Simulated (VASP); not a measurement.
# InP (Pmma) in VASP: a series of runs

Runs on InP. Level: PBE. Tasks: single point.

All numbers are computed with VASP 6.6.1; they aren't measurements. Logs are shortened: lines on timing, memory, paths and dates and some standing lists are left out, and cuts for length are marked.

## (1) The cell of the first run

Symmetry: Pmma, No. 51, orthorhombic system. The conventional cell has a = 4.214 Å, b = 4.214 Å, c = 11.920 Å, α = 90.00°, β = 90.00°, γ = 90.00°. Within 3.4 Å of In (site symmetry mm2) lie 2 In at 2.58 Å and 2 P at 2.58 Å. Within 3.4 Å of In (site symmetry mm2) lie 4 P at 2.58 Å. Within 3.4 Å of P (site symmetry mm2) lie 4 In at 2.58 Å. P (site symmetry mm2) has 2 P at 2.58 Å and 2 In at 2.58 Å within 3.4 Å.

## (2) Single point, PBE

File INCAR:

```
SYSTEM = InP
PREC = Accurate ; ENCUT = 520
EDIFF = 1E-6 ; ISMEAR = 0
SIGMA = 0.05 ; LREAL = .False.
LASPH = .True. ; NELM = 100
ALGO = Normal ; ISIF = 2
LWAVE = .False. ; LCHARG = .True.
GGA = PE ; LELF = .True.
LVHAR = .True. ; NBANDS = 46
```

File KPOINTS:

```
Automatic mesh
0
Gamma
  6 6 3
  0 0 0
```

File POSCAR:

```
InP
1.0
    4.2144048004      0.0000000000      0.0000000000
    0.0000000000      4.2144048004      0.0000000000
    0.0000000000      0.0000000000     11.9201368520
In P
4 4
Direct
    0.0000000000      0.0000000000      0.0000000000
    0.5000000000      0.5000000000      0.2500000000
    0.0000000000      0.5000000000      0.6250000000
    0.5000000000      0.0000000000      0.8750000000
    0.0000000000      0.5000000000      0.1250000000
    0.5000000000      0.0000000000      0.3750000000
    0.0000000000      0.0000000000      0.5000000000
    0.5000000000      0.5000000000      0.7500000000
```

Potentials or basis: VASP PAW PBE potentials, release 64 (In_d, P).

Command:

```console
> cat potpaw_PBE.64/In_d/POTCAR potpaw_PBE.64/P/POTCAR > POTCAR
> mpirun -np 1 vasp_std > vasp.out
```

OUTCAR:

```text
SYSTEM = InP
   PREC = Accurate
   ENCUT = 520
   EDIFF = 1E-6
   ISMEAR = 0
   LREAL = .False.
   LASPH = .True.
   NELM = 100
   ISIF = 2
   GGA = PE

 ion  position               nearest neighbor table
   1  0.000  0.000  0.000-   4 2.58   5 2.58   5 2.58   4 2.58
   2  0.500  0.500  0.250-   5 2.58   6 2.58   6 2.58   5 2.58
   3  0.000  0.500  0.625-   7 2.58   8 2.58   7 2.58   8 2.58
   4  0.500  0.000  0.875-   1 2.58   8 2.58   8 2.58   1 2.58
   5  0.000  0.500  0.125-   1 2.58   2 2.58   1 2.58   2 2.58
   6  0.500  0.000  0.375-   2 2.58   7 2.58   2 2.58   7 2.58
   7  0.000  0.000  0.500-   3 2.58   6 2.58   3 2.58   6 2.58
   8  0.500  0.500  0.750-   3 2.58   4 2.58   4 2.58   3 2.58

  LATTYP: Found a simple tetragonal cell.
 ALAT       =     4.2144048004
 C/A-ratio  =     2.8284271247

  Lattice vectors:

 A1 = (   4.2144048004,   0.0000000000,   0.0000000000)
 A2 = (   0.0000000000,   4.2144048004,   0.0000000000)
 A3 = (   0.0000000000,   0.0000000000,  11.9201368520)

Analysis of symmetry for initial positions (statically):
=====================================================================
 Subroutine PRICEL returns:
 Original cell was already a primitive cell.

 Routine SETGRP: Setting up the symmetry group for a
 simple tetragonal supercell.

 Subroutine GETGRP returns: Found  8 space group operations
 (whereof  4 operations were pure point group operations)
 out of a pool of 16 trial point group operations.

The static configuration has the point symmetry C_2v.
 The point group associated with its full space group is D_2h.

Analysis of symmetry for dynamics (positions and initial velocities):
=====================================================================
 Subroutine PRICEL returns:
 Original cell was already a primitive cell.

 Routine SETGRP: Setting up the symmetry group for a
 simple tetragonal supercell.

 Subroutine GETGRP returns: Found  8 space group operations
 (whereof  4 operations were pure point group operations)
 out of a pool of 16 trial point group operations.

The dynamic configuration has the point symmetry C_2v.
 The point group associated with its full space group is D_2h.

 Subroutine INISYM returns: Found  8 space group operations
 (whereof  4 operations are pure point group operations),
 and found     1 'primitive' translations

----------------------------------------------------------------------------------------

                                     Primitive cell

  volume of cell :     211.7160

  direct lattice vectors                    reciprocal lattice vectors
     4.214404800  0.000000000  0.000000000     0.237281431  0.000000000  0.000000000
     0.000000000  4.214404800  0.000000000     0.000000000  0.237281431  0.000000000
     0.000000000  0.000000000 11.920136852     0.000000000  0.000000000  0.083891654

  length of vectors
     4.214404800  4.214404800 11.920136852     0.237281431  0.237281431  0.083891654

  position of ions in fractional coordinates (direct lattice)
     0.000000000  0.000000000  0.000000000
     0.500000000  0.500000000  0.250000000
     0.000000000  0.500000000  0.625000000
     0.500000000  0.000000000  0.875000000
     0.000000000  0.500000000  0.125000000
     0.500000000  0.000000000  0.375000000
     0.000000000  0.000000000  0.500000000
     0.500000000  0.500000000  0.750000000

  ion indices of the primitive-cell ions
   primitive index   ion index
                 1           1
                 2           2
                 3           3
                 4           4
                 5           5
                 6           6
                 7           7
                 8           8

----------------------------------------------------------------------------------------

 KPOINTS: Automatic mesh

Automatic generation of k-mesh.
 Grid dimensions read from file:
 generate k-points for:    6    6    3

 Generating k-lattice:

  Cartesian coordinates                     Fractional coordinates (reciprocal lattice)
     0.039546905  0.000000000  0.000000000     0.166666667  0.000000000  0.000000000
     0.000000000  0.039546905  0.000000000     0.000000000  0.166666667  0.000000000
     0.000000000  0.000000000  0.027963885     0.000000000  0.000000000  0.333333333

  Length of vectors
     0.039546905  0.039546905  0.027963885

  Shift w.r.t. Gamma in fractional coordinates (k-lattice)
     0.000000000  0.000000000  0.000000000

 Subroutine IBZKPT returns following result:
 ===========================================

 Found     32 irreducible k-points:

 Following reciprocal coordinates:
            Coordinates               Weight
  0.000000  0.000000  0.000000      1.000000
  0.166667  0.000000  0.000000      2.000000
  0.000000  0.166667  0.000000      2.000000
  0.333333  0.000000  0.000000      2.000000
  0.000000  0.333333  0.000000      2.000000
  0.500000  0.000000  0.000000      1.000000
[... 16 lines left out ...]
  0.000000  0.500000  0.333333      2.000000
  0.166667  0.166667  0.333333      8.000000
 [... further k-points ...]
   k-points           NKPTS =     32   k-points in BZ     NKDIM =     32   number of bands    NBANDS=     46
   number of dos      NEDOS =    301   number of ions     NIONS =      8
   total plane-waves  NPLWV =  92160
   dimension x,y,z NGX =    32 NGY =   32 NGZ =   90
   dimension x,y,z NGXF=    64 NGYF=   64 NGZF=  180
   ions per type =               4   4
   NGX,Y,Z   is equivalent  to a cutoff of  12.62, 12.62, 12.55 a.u.
   NGXF,Y,Z  is equivalent  to a cutoff of  25.25, 25.25, 25.10 a.u.
 SYSTEM =  InP
   PREC   = accura    normal or accurate (medium, high low for compatibility)
   ISTART =      0    job   : 0-new  1-cont  2-samecut
   ICHARG =      2    charge: 1-file 2-atom 10-const
   ISPIN  =      1    spin polarized calculation?
   LNONCOLLINEAR =      F non collinear calculations
   LSORBIT =      F    spin-orbit coupling
   LASPH  =      T    aspherical Exc in radial PAW
   ENCUT  =  520.0 eV  38.22 Ry    6.18 a.u.   7.84  7.84 22.16*2*pi/ulx,y,z
   NELM   =    100;   NELMIN=  2; NELMDL= -5     # of ELM steps
   EDIFF  = 0.1E-05   stopping-criterion for ELM
   LREAL  =      F    real-space projection
   EDIFFG = 0.1E-04   stopping-criterion for IOM
   NSW    =      0    number of steps for IOM
   IBRION =     -1    ionic relax: 0-MD 1-quasi-New 2-CG
   NFREE  =      0    steps in history (QN), initial steepest desc. (CG)
   ISIF   =      2    stress and relaxation
   ISYM   =      2    0-nonsym 1-usesym 2-fastsym
   POTIM  = 0.5000    time-step for ionic-motion
   TEBEG  =    0.0;   TEEND  =   0.0 temperature during run
   PSTRESS=    0.0 pullay stress
   NELECT =      72.0000    total number of electrons
   NUPDOWN=      -1.0000    fix difference up-down
   EMIN   =  10.00;   EMAX   =-10.00  energy-range for DOS
   EFERMI =   0.00;   METHOD = LEGACY
   ISMEAR =     0;   SIGMA  =   0.05  broadening in eV -4-tet -1-fermi 0-gaus
   EFERMI_NEDOS =   21; number of points for ismear=-14 and -15
   IALGO  =     38    algorithm
   IMIX   =      4    mixing-type and parameters
     AMIX     =   0.40;   BMIX     =  1.00
     AMIX_MAG =   1.60;   BMIX_MAG =  1.00
  volume/ion in A,a.u.               =      26.46       178.59
  Fermi-wavevector in a.u.,A,eV,Ry     =   1.142706  2.159401 17.766167  1.305776
  Thomas-Fermi vector in A             =   2.279403
   LORBIT       =      0    0 simple, 1 ext, 2 COOP (PROOUT), +10 PAW based schemes
   GGA     = PE    functional components
   LHFCALC =     F    Hartree Fock is set to
   AEXX    =    0.0000 exact exchange contribution
   IVDW    =     0    specifies the selected vdW correction
   LEPSILON=     F    determine dielectric tensor
   LRPA    =     F    only Hartree local field effects (RPA)
 non-spin polarized calculation
 Gauss-broadening in eV      SIGMA  =   0.05
  energy-cutoff  :      520.00
  volume of cell :      211.72
 maximum number of plane-waves:      5772
   NGX = 15   NGY = 15   NGZ = 45

 number of electron      72.0000036 magnetization

 Free energy of the ion-electron system (eV)
  ---------------------------------------------------
  ext. energy  EPLUGINS =         0.00000000
  ---------------------------------------------------
  free energy    TOTEN  =       -31.30490255 eV

  energy without entropy =      -31.30193717  energy(sigma->0) =      -31.30341986

 E-fermi :   5.3869     XC(G=0):  -9.0906

 val. band max:        5.3006736691   @ k =  -0.1667   0.3333   0.3333
 cond. band min:       5.3873772148   @ k =  -0.1667   0.3333   0.0000
 fundamental gap:      0.0867035457
 Fermi energy:         5.3869421635

 k-point     1 :       0.0000    0.0000    0.0000
  band No.  band energies     occupation
      1      -9.8451      2.00000
      2      -9.6400      2.00000
      3      -9.5992      2.00000
      4      -9.5765      2.00000
      5      -9.5215      2.00000
      6      -9.4862      2.00000
[... 38 lines left out ...]
     45       8.3842      0.00000
     46       9.9187      0.00000

 k-point     2 :       0.1667    0.0000    0.0000
  band No.  band energies     occupation
      1      -9.8710      2.00000
      2      -9.6408      2.00000
      3      -9.5847      2.00000
      4      -9.5777      2.00000
      5      -9.4846      2.00000
      6      -9.4810      2.00000
[... 38 lines left out ...]
     45       8.6318      0.00000
     46       9.9603      0.00000

 k-point     3 :       0.0000    0.1667    0.0000
  band No.  band energies     occupation
      1      -9.8445      2.00000
      2      -9.6246      2.00000
      3      -9.5869      2.00000
      4      -9.5732      2.00000
      5      -9.5204      2.00000
      6      -9.5005      2.00000
[... 1018 lines left out ...]
     45       9.6662      0.00000
     46       9.9126      0.00000

 k-point    24 :       0.1667    0.1667    0.3333
  band No.  band energies     occupation
      1      -9.8696      2.00000
      2      -9.6223      2.00000
      3      -9.5924      2.00000
      4      -9.5601      2.00000
      5      -9.5036      2.00000
      6      -9.4950      2.00000
[... 38 lines left out ...]
     45       9.2839      0.00000
     46       9.5887      0.00000

 [... further k-points ...]
[... 5 lines left out ...]
  --------------------------------------------------------------------------------------
  -------------------------------------------------------------------------------------
  Total        3.1601870      2.3426810      1.7824128      0.0000000      0.0000000      0.0000000
  in kB       23.9149584     17.7284185     13.4885462      0.0000000      0.0000000      0.0000000
  external PRESSURE =      18.3773077 kB  Pullay stress =       0.0000000 kB

 VOLUME and BASIS-vectors are now :
 -----------------------------------------------------------------------------
  energy-cutoff  :      520.00
  volume of cell :      211.72
      direct lattice vectors                 reciprocal lattice vectors
     4.214404800  0.000000000  0.000000000     0.237281431  0.000000000  0.000000000
     0.000000000  4.214404800  0.000000000     0.000000000  0.237281431  0.000000000
     0.000000000  0.000000000 11.920136852     0.000000000  0.000000000  0.083891654

 POSITION                                       TOTAL-FORCE (eV/Angst)
 -----------------------------------------------------------------------------------
      0.00000      0.00000      0.00000         0.000000      0.000000      1.993026
      2.10720      2.10720      2.98003         0.000000      0.000000     -0.194303
      0.00000      2.10720      7.45009         0.000000      0.000000      0.194303
      2.10720      0.00000     10.43012         0.000000      0.000000     -1.993026
      0.00000      2.10720      1.49002         0.000000      0.000000      0.387944
      2.10720      0.00000      4.47005         0.000000      0.000000      2.050912
      0.00000      0.00000      5.96007         0.000000      0.000000     -2.050912
      2.10720      2.10720      8.94010         0.000000      0.000000     -0.387944
 -----------------------------------------------------------------------------------
    total drift:                                0.000000      0.000000      0.000045

  FREE ENERGIE OF THE ION-ELECTRON SYSTEM (eV)
  ---------------------------------------------------
  free  energy   TOTEN  =       -31.3049025484 eV

  energy  without entropy=      -31.3019371686  energy(sigma->0) =      -31.30341986
```

It took 6.1 min on 1 thread of Intel Xeon Platinum 8259CL at 2.50GHz (Skylake/Cascade Lake), shared host; peak memory 0.41 GiB.

Results:

```
Free energy            : -31.3049 eV
Pressure               : 1.8 GPa
Largest force          : 2.051 eV/Å
Band gap on the k mesh : 0.02 eV (least direct gap 0.08 eV)
```

Forces in eV/Å, atoms in the order of the input:
```
In   0.000  0.000  1.993
In   0.000  0.000 -0.194
In   0.000  0.000  0.194
In   0.000  0.000 -1.993
P    0.000  0.000  0.388
P    0.000  0.000  2.051
P    0.000  0.000 -2.051
P    0.000  0.000 -0.388
```

Caveat: semilocal functionals underestimate gaps, and a narrow one can read as zero; spin-orbit coupling is left out, which moves the levels of the heavy elements; forces of over 1 eV/Å act on the atoms, so gaps and moduli don't describe the material at rest. A k mesh can miss the band edges.

## (3) Single point, PBE

This run uses another cell than the first one, of 26.68 Å³/atom.

File INCAR:

```
PREC = Accurate
ENCUT = 520
EDIFF = 1E-7
ISMEAR = 0
SIGMA = 0.05
LREAL = False
LASPH = True
NELM = 60
ALGO = Normal
ISIF = 2
LWAVE = False
LCHARG = True
GGA = PE
LELF = True
LVHAR = True
NBANDS = 46
```

File KPOINTS:

```
Automatic mesh
0
Gamma
  6 6 3
```

File POSCAR:

```
InP
1.0
    4.2144048004      0.0000000000      0.0000000000
    0.0000000000      4.2144048004      0.0000000000
    0.0000000000      0.0000000000     12.0189711597
In P
4 4
Direct
    0.0000000000      0.0000000000      0.0221941944
    0.5000000000      0.5000000000      0.2721660649
    0.0000000000      0.5000000000      0.6028339351
    0.5000000000      0.0000000000      0.8528058056
    0.0000000000      0.5000000000      0.1477413441
    0.5000000000      0.0000000000      0.3989344824
    0.0000000000      0.0000000000      0.4760655176
    0.5000000000      0.5000000000      0.7272586559
```

Potentials or basis: VASP PAW PBE potentials, release 64 (In_d, P).

Command:

```console
> cat potpaw_PBE.64/In_d/POTCAR potpaw_PBE.64/P/POTCAR > POTCAR
> mpirun -np 1 vasp_std > vasp.out
```

It took 6.1 min on 1 thread of Intel Xeon Platinum 8259CL at 2.50GHz (Skylake/Cascade Lake), shared host; peak memory 0.42 GiB.

It converged, with:

| Quantity | Value |
| --- | --- |
| Free energy | -32.5917 eV |
| Pressure | -0.1 GPa |
| Largest force | 0.013 eV/Å |
| Band gap on the k mesh | 0.26 eV |

Forces in eV/Å, atoms in the order of the input:
```
In   0.000  0.000  0.001
In   0.000  0.000  0.002
In   0.000  0.000 -0.002
In   0.000  0.000 -0.001
P    0.000  0.000  0.003
P    0.000  0.000  0.013
P    0.000  0.000 -0.013
P    0.000  0.000 -0.003
```

Stress tensor (GPa, compression positive):
```
 0.24  0.00  0.00
 0.00 -0.42  0.00
 0.00  0.00 -0.05
```

Levels at points of the mesh, in eV from the valence-band top:
```tsv
k point	band 34	band 35	band 36	band 37	band 38	band 39
(0.00, 0.00, 0.00)	-1.97	-0.54	0.00	0.26	0.76	1.89
(0.50, 0.00, 0.00)	-1.60	-1.28	-1.28	0.53	0.53	2.12
(0.00, 0.50, 0.00)	-1.65	-1.52	-1.36	0.64	1.84	1.93
(0.50, 0.50, 0.00)	-2.88	-2.02	-2.02	1.18	1.18	1.23
```

Caveat: semilocal functionals underestimate gaps, and a narrow one can read as zero; spin-orbit coupling is left out, which moves the levels of the heavy elements. A k mesh can miss the band edges.

The gap in the log of VASP goes by the Fermi energy; the results here count the filled bands.